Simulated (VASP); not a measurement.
# Sn (P6_3/mmc) in VASP: relaxation of cell and atoms with PBEsol

Aim: the relaxation of cell and atoms of Sn with PBEsol.

Everything below comes from runs of VASP 6.6.1. Logs are shortened: lines on timing, memory, paths and dates and some standing lists are left out, and cuts for length are marked.

### 1 The cell of the first run

The structure is hexagonal, space group P6_3/mmc (No. 194). The conventional cell has a = 3.352 Å, b = 3.352 Å, c = 5.351 Å, α = 90.00°, β = 90.00°, γ = 120.00°. Sn (site symmetry -6m2) has 12 Sn at 3.30 to 3.35 Å within 4.3 Å.

This isn't the form of Sn at room conditions, which is tetragonal (white tin).

### 2 Relaxation of cell and atoms, PBEsol

File INCAR:

```
PREC = Accurate
ENCUT = 600
EDIFF = 1E-6
ISMEAR = 0
SIGMA = 0.1
LREAL = F
LASPH = T
NELM = 60
ALGO = Fast
ISIF = 3
LWAVE = F
LCHARG = F
GGA = PS
IBRION = 2
NSW = 80
EDIFFG = -0.01
```

File KPOINTS:

```
regular mesh
0
Gamma
  12 12 8
```

File POSCAR:

```
Sn
1.0
    3.3520464067      0.0000000000      0.0000000000
   -1.6760232033      2.9029573428      0.0000000000
    0.0000000000      0.0000000000      5.3506605780
Sn
2
Direct
    0.3333333333      0.6666666667      0.2500000000
    0.6666666667      0.3333333333      0.7500000000
```

Potentials or basis: VASP PAW PBE potentials, release 64 (Sn_d).

Started as:

```
$ cat potpaw_PBE.64/Sn_d/POTCAR > POTCAR
$ mpirun -np 1 vasp_std > vasp.out
```

OUTCAR:

```text
PREC = Accurate
   ENCUT = 600
   EDIFF = 1E-6
   ISMEAR = 0
   LREAL = F
   LASPH = T
   NELM = 60
   ISIF = 3
   GGA = PS
   IBRION = 2
   NSW = 80
   EDIFFG = -0.01

 ion  position               nearest neighbor table
   1  0.333  0.667  0.250-   2 3.30   2 3.30   2 3.30   2 3.30   2 3.30   2 3.30
   2  0.667  0.333  0.750-   1 3.30   1 3.30   1 3.30   1 3.30   1 3.30   1 3.30

  LATTYP: Found a hexagonal cell.
 ALAT       =     3.3520464067
 C/A-ratio  =     1.5962370232

  Lattice vectors:

 A1 = (   3.3520464067,   0.0000000000,   0.0000000000)
 A2 = (  -1.6760232033,   2.9029573428,   0.0000000000)
 A3 = (   0.0000000000,   0.0000000000,   5.3506605780)

Analysis of symmetry for initial positions (statically):
=====================================================================
 Subroutine PRICEL returns:
 Original cell was already a primitive cell.

 Routine SETGRP: Setting up the symmetry group for a
 hexagonal supercell.

 Subroutine GETGRP returns: Found 24 space group operations
 (whereof 12 operations were pure point group operations)
 out of a pool of 24 trial point group operations.

The static configuration has the point symmetry D_3d.
 The point group associated with its full space group is D_6h.

Analysis of symmetry for dynamics (positions and initial velocities):
=====================================================================
 Subroutine PRICEL returns:
 Original cell was already a primitive cell.

 Routine SETGRP: Setting up the symmetry group for a
 hexagonal supercell.

 Subroutine GETGRP returns: Found 24 space group operations
 (whereof 12 operations were pure point group operations)
 out of a pool of 24 trial point group operations.

The dynamic configuration has the point symmetry D_3d.
 The point group associated with its full space group is D_6h.

 Subroutine INISYM returns: Found 24 space group operations
 (whereof 12 operations are pure point group operations),
 and found     1 'primitive' translations

----------------------------------------------------------------------------------------

                                     Primitive cell

  volume of cell :      52.0665

  direct lattice vectors                    reciprocal lattice vectors
     3.352046407  0.000000000  0.000000000     0.298325225  0.172238149  0.000000000
    -1.676023203  2.902957343  0.000000000     0.000000000  0.344476298  0.000000000
     0.000000000  0.000000000  5.350660578     0.000000000  0.000000000  0.186892812

  length of vectors
     3.352046407  3.352046407  5.350660578     0.344476298  0.344476298  0.186892812

  position of ions in fractional coordinates (direct lattice)
     0.333333333  0.666666667  0.250000000
     0.666666667  0.333333333  0.750000000

  ion indices of the primitive-cell ions
   primitive index   ion index
                 1           1
                 2           2

----------------------------------------------------------------------------------------

 KPOINTS: regular mesh

Automatic generation of k-mesh.
 Grid dimensions read from file:
 generate k-points for:   12   12    8

 Generating k-lattice:

  Cartesian coordinates                     Fractional coordinates (reciprocal lattice)
     0.024860435  0.014353179  0.000000000     0.083333333  0.000000000  0.000000000
     0.000000000  0.028706358  0.000000000     0.000000000  0.083333333  0.000000000
     0.000000000  0.000000000  0.023361601     0.000000000  0.000000000  0.125000000

  Length of vectors
     0.028706358  0.028706358  0.023361601

  Shift w.r.t. Gamma in fractional coordinates (k-lattice)
     0.000000000  0.000000000  0.000000000

 Subroutine IBZKPT returns following result:
 ===========================================

 Found     95 irreducible k-points:

 Following reciprocal coordinates:
            Coordinates               Weight
  0.000000  0.000000  0.000000      1.000000
  0.083333  0.000000  0.000000      6.000000
  0.166667  0.000000  0.000000      6.000000
  0.250000  0.000000  0.000000      6.000000
  0.333333  0.000000  0.000000      6.000000
  0.416667 -0.000000  0.000000      6.000000
[... 16 lines left out ...]
  0.250000  0.000000  0.125000     12.000000
  0.333333  0.000000  0.125000     12.000000
 [... further k-points ...]
   k-points           NKPTS =     95   k-points in BZ     NKDIM =     95   number of bands    NBANDS=     18
   number of dos      NEDOS =    301   number of ions     NIONS =      2
   total plane-waves  NPLWV =  37632
   dimension x,y,z NGX =    28 NGY =   28 NGZ =   48
   dimension x,y,z NGXF=    56 NGYF=   56 NGZF=   96
   ions per type =               2
   NGX,Y,Z   is equivalent  to a cutoff of  13.89, 13.89, 14.91 a.u.
   NGXF,Y,Z  is equivalent  to a cutoff of  27.77, 27.77, 29.83 a.u.
 SYSTEM =  unknown system
   PREC   = accura    normal or accurate (medium, high low for compatibility)
   ISTART =      0    job   : 0-new  1-cont  2-samecut
   ICHARG =      2    charge: 1-file 2-atom 10-const
   ISPIN  =      1    spin polarized calculation?
   LNONCOLLINEAR =      F non collinear calculations
   LSORBIT =      F    spin-orbit coupling
   LASPH  =      T    aspherical Exc in radial PAW
   ENCUT  =  600.0 eV  44.10 Ry    6.64 a.u.   6.69  6.69 10.69*2*pi/ulx,y,z
   NELM   =     60;   NELMIN=  2; NELMDL= -5     # of ELM steps
   EDIFF  = 0.1E-05   stopping-criterion for ELM
   LREAL  =      F    real-space projection
   EDIFFG = -.1E-01   stopping-criterion for IOM
   NSW    =     80    number of steps for IOM
   IBRION =      2    ionic relax: 0-MD 1-quasi-New 2-CG
   NFREE  =      1    steps in history (QN), initial steepest desc. (CG)
   ISIF   =      3    stress and relaxation
   ISYM   =      2    0-nonsym 1-usesym 2-fastsym
   POTIM  = 0.5000    time-step for ionic-motion
   TEBEG  =    0.0;   TEEND  =   0.0 temperature during run
   PSTRESS=    0.0 pullay stress
   NELECT =      28.0000    total number of electrons
   NUPDOWN=      -1.0000    fix difference up-down
   EMIN   =  10.00;   EMAX   =-10.00  energy-range for DOS
   EFERMI =   0.00;   METHOD = LEGACY
   ISMEAR =     0;   SIGMA  =   0.10  broadening in eV -4-tet -1-fermi 0-gaus
   EFERMI_NEDOS =   21; number of points for ismear=-14 and -15
   IALGO  =     68    algorithm
   IMIX   =      4    mixing-type and parameters
     AMIX     =   0.40;   BMIX     =  1.00
     AMIX_MAG =   1.60;   BMIX_MAG =  1.00
  volume/ion in A,a.u.               =      26.03       175.68
  Fermi-wavevector in a.u.,A,eV,Ry     =   1.331297  2.515786 24.114294  1.772351
  Thomas-Fermi vector in A             =   2.460318
   LORBIT       =      0    0 simple, 1 ext, 2 COOP (PROOUT), +10 PAW based schemes
   GGA     = PS    functional components
   LHFCALC =     F    Hartree Fock is set to
   AEXX    =    0.0000 exact exchange contribution
   IVDW    =     0    specifies the selected vdW correction
   LEPSILON=     F    determine dielectric tensor
   LRPA    =     F    only Hartree local field effects (RPA)
 conjugate gradient relaxation of ions
 non-spin polarized calculation
 RMM-DIIS sequential band-by-band and
 Gauss-broadening in eV      SIGMA  =   0.10
  energy-cutoff  :      600.00
  volume of cell :       52.07
 maximum number of plane-waves:      1767
 NGX is ok and might be reduce to    28
   NGX = 13   NGY = 13   NGZ = 21

--------------------------------------- Ionic step        1  -------------------------------------------

 number of electron      28.0000002 magnetization

 Free energy of the ion-electron system (eV)
  ---------------------------------------------------
  ext. energy  EPLUGINS =         0.00000000
  ---------------------------------------------------
  free energy    TOTEN  =        -8.47662489 eV

  energy without entropy =       -8.47245786  energy(sigma->0) =       -8.47454137

------------------------ aborting loop because EDIFF is reached ----------------------------------------

  FORCE on cell =-STRESS in cart. coord.  units (eV):
  Direction    XX          YY          ZZ          XY          YZ          ZX
  --------------------------------------------------------------------------------------
  -------------------------------------------------------------------------------------
  Total        0.0152557      0.0152557      0.2780289      0.0000000     -0.0000000      0.0000000
  in kB        0.4694453      0.4694453      8.5554431      0.0000000     -0.0000000      0.0000000
  external PRESSURE =       3.1647779 kB  Pullay stress =       0.0000000 kB
[... 89 lines left out ...]
  FREE ENERGIE OF THE ION-ELECTRON SYSTEM (eV)
  ---------------------------------------------------
  free  energy   TOTEN  =        -8.4780114014 eV

  energy  without entropy=       -8.4737160117  energy(sigma->0) =       -8.47586371

[... ionic steps 4 to 14 ...]

--------------------------------------- Ionic step       15  -------------------------------------------

 number of electron      28.0000000 magnetization

------------------------ aborting loop because EDIFF is reached ----------------------------------------

  FORCE on cell =-STRESS in cart. coord.  units (eV):
  Direction    XX          YY          ZZ          XY          YZ          ZX
  --------------------------------------------------------------------------------------
  -------------------------------------------------------------------------------------
  Total       -0.0252621     -0.0252621     -0.0278330     -0.0000000      0.0000000      0.0000000
  in kB       -0.7698838     -0.7698838     -0.8482343     -0.0000000      0.0000000      0.0000000
  external PRESSURE =      -0.7960006 kB  Pullay stress =       0.0000000 kB
[... 57 lines left out ...]
  energy  without entropy=       -8.4739393745  energy(sigma->0) =       -8.47638578

--------------------------------------- Ionic step       17  -------------------------------------------

 number of electron      28.0000000 magnetization

 Free energy of the ion-electron system (eV)
  ---------------------------------------------------
  ext. energy  EPLUGINS =         0.00000000
  ---------------------------------------------------
  free energy    TOTEN  =        -8.47884262 eV

  energy without entropy =       -8.47391552  energy(sigma->0) =       -8.47637907

 E-fermi :   8.2526     XC(G=0): -10.6678

 val. band max:        8.2339916429   @ k =   0.1667   0.1667   0.1250
 cond. band min:       8.2634576009   @ k =   0.2500   0.2500   0.2500
 fundamental gap:      0.0294659580
 Fermi energy:         8.2526493309

 k-point     1 :       0.0000    0.0000    0.0000
  band No.  band energies     occupation
      1     -13.0734      2.00000
      2     -13.0734      2.00000
      3     -13.0659      2.00000
      4     -13.0659      2.00000
      5     -13.0539      2.00000
      6     -13.0539      2.00000
[... 10 lines left out ...]
     17      16.1852      0.00000
     18      16.3802      0.00000
[... 466 lines left out ...]
      2     -13.0780      2.00000
      3     -13.0750      2.00000
      4     -13.0439      2.00000
      5     -12.9976      2.00000
      6     -12.9827      2.00000
[... 10 lines left out ...]
     17      12.6577      0.00000
     18      14.6497      0.00000

 [... further k-points ...]
[... 5 lines left out ...]
  --------------------------------------------------------------------------------------
  -------------------------------------------------------------------------------------
  Total        0.0034115      0.0034115      0.0122223      0.0000000      0.0000000      0.0000000
  in kB        0.1040911      0.1040911      0.3729247      0.0000000      0.0000000      0.0000000
  external PRESSURE =       0.1937023 kB  Pullay stress =       0.0000000 kB
[... 17 lines left out ...]
  FREE ENERGIE OF THE ION-ELECTRON SYSTEM (eV)
  ---------------------------------------------------
  free  energy   TOTEN  =        -8.4788426175 eV

  energy  without entropy=       -8.4739155208  energy(sigma->0) =       -8.47637907

 reached required accuracy - stopping structural energy minimisation
```

Wall time 8.7 min (1 thread of Intel Xeon Platinum 8559C (Emerald Rapids), shared host); peak memory 0.26 GiB.

Results:

```yaml
Free_energy: -8.4788 eV
Relaxed_volume: 26.25 Å³/atom
Relaxed_cell: a = 3.329 Å, b = 3.329 Å, c = 5.473 Å, α = 90.00°, β = 90.00°, γ = 120.00°
Space_group_after_relaxing_to_0.1_Å: P6_3/mmc (No. 194)
Energy_gained_by_relaxing: 1.1 meV/atom
Ionic_steps: 17
Pressure_after_relaxing: 0.0 GPa
Band_gap_on_the_k_mesh: zero (bands 14 and 15 overlap by 8.66 eV)
```

The path:
```
step  energy change (eV)  largest force (eV/Å)  pressure (GPa)  volume (Å³)
   1              0.0000                0.0000            0.32        52.07
   2             -0.0013                0.0000           -0.05        52.45
   3             -0.0014                0.0000           -0.26        52.64
   4             -0.0019                0.0000           -0.04        52.48
   5             -0.0020                0.0000            0.25        52.28
   6             -0.0020                0.0000            0.22        52.34
   7             -0.0020                0.0000            0.11        52.41
   8             -0.0021                0.0000           -0.06        52.52
   9             -0.0021                0.0000           -0.10        52.55
  10             -0.0021                0.0000           -0.06        52.55
  11             -0.0022                0.0000           -0.06        52.58
  12             -0.0022                0.0000           -0.08        52.57
  13             -0.0022                0.0000           -0.06        52.57
  14             -0.0022                0.0000           -0.08        52.57
  15             -0.0022                0.0000           -0.08        52.57
  16             -0.0022                0.0000           -0.08        52.57
  17             -0.0022                0.0000            0.02        52.51
```

Final structure:
```
Sn
1.0
     3.32856    0.00000    0.00000
    -1.66428    2.88262    0.00000
     0.00000    0.00000    5.47264
Sn
2
Direct
  0.33333 0.66667 0.25000
  0.66667 0.33333 0.75000
```

Caveat: the PAW data sets were made with another functional, which shifts forces and pressure a little; spin-orbit coupling is left out, which moves the levels of the heavy elements. Zero-point motion and thermal expansion aren't in these numbers.

The gap in the log of VASP goes by the Fermi energy; the results here count the filled bands.